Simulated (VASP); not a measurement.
B16As16F (a cell with a defect), 33 atoms in the cell. The cell holds a defect, 33 atoms: a = 8.330 Å, b = 8.330 Å, c = 8.330 Å, α = 109.47°, β = 109.47°, γ = 109.47°. 

* Program: VASP 6.6.1
* Task: single point
* Functional: PBE
* Potentials or basis: VASP PAW PBE potentials, release 64 (B, As, F)
* Cutoff: 520 eV
* k mesh: 1 × 1 × 1
* Occupations: fermi-dirac, width 0.01 eV
* Spin: no spin polarisation
* Dipole correction: no
* Charge: -1
* Further INCAR settings: LREAL = Auto; ALGO = Normal; EDIFF = 1e-06; NBANDS = 90; NELECT = 136.0

Potentials or basis: VASP PAW PBE potentials, release 64 (B, As, F).

Run with:

```bash
$ cat potpaw_PBE.64/B/POTCAR potpaw_PBE.64/As/POTCAR potpaw_PBE.64/F/POTCAR > POTCAR
$ mpirun -np 1 vasp_gam > vasp.out
```

Hardware: 1 thread of Intel Xeon 8481C, with other jobs on the host.

Q: Estimate the wall time of this run.

A: Wall time 83 s on 1 thread of Intel Xeon 8481C (shared host), peak memory 0.54 GiB. Counts: scf iterations 18, k points 1.
